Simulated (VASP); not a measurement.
ZrWS3: single point with PBE

The system is ZrWS3.

```
Zr W S
1.0
     2.35338   -5.45524    0.00000
     2.35338    5.45524    0.00000
     0.00000    0.00000    4.75332
Zr W S
1 1 3
Cartesian
  0.0000 0.0000 2.3767
  2.3534 0.0000 0.0000
  2.3534 2.3186 0.0000
  2.3534 -2.3186 0.0000
  0.0000 0.0000 0.0000
```

The cell was generated, and may not be a known phase.

| Quantity | Value |
| --- | --- |
| Program | VASP 6.6.1 |
| Task | single point |
| Functional | PBE |
| Potentials or basis | VASP PAW PBE potentials, release 64 (Zr_sv, W_sv, S) |
| Cutoff | 520 eV |
| k mesh | 8 × 8 × 8 |
| Occupations | gaussian, width 0.1 eV |
| Spin | no spin polarisation |

The pressure is 0.0 GPa, the largest force is 0.004 eV/Å and the band gap on the k mesh is zero (bands 22 and 23 overlap by 0.61 eV).

Forces on the atoms (eV/Å):
```
Zr   0.000  0.000  0.000
W    0.000  0.000  0.000
S    0.000  0.004  0.000
S    0.000 -0.004  0.000
S    0.000  0.000  0.000
```

Levels at points of the mesh, in eV from the Fermi level:
| k point | band 20 | band 21 | band 22 | band 23 | band 24 | band 25 |
| --- | --- | --- | --- | --- | --- | --- |
| (0.00, 0.00, 0.00) | -2.43 | -0.71 | -0.57 | -0.33 | 0.07 | 0.21 |
| (0.50, 0.00, 0.00) | -0.78 | -0.62 | -0.38 | -0.02 | 0.28 | 0.84 |
| (0.50, 0.50, 0.00) | -2.49 | -2.09 | -0.99 | 0.13 | 0.13 | 0.78 |
| (0.00, 0.00, 0.50) | -1.12 | -0.61 | -0.35 | 0.01 | 0.56 | 1.06 |
| (0.50, 0.00, 0.50) | -0.73 | -0.50 | -0.10 | -0.06 | 0.95 | 1.19 |
| (0.50, 0.50, 0.50) | -2.03 | -1.30 | -0.09 | 0.02 | 0.53 | 0.61 |

Wall time 3.6 min on 1 thread of Intel(R) Xeon(R) 6975P-C (Granite Rapids), on a shared host, peak memory 0.52 GiB.

Caveat: spin-orbit coupling is left out, which moves the levels of the heavy elements.
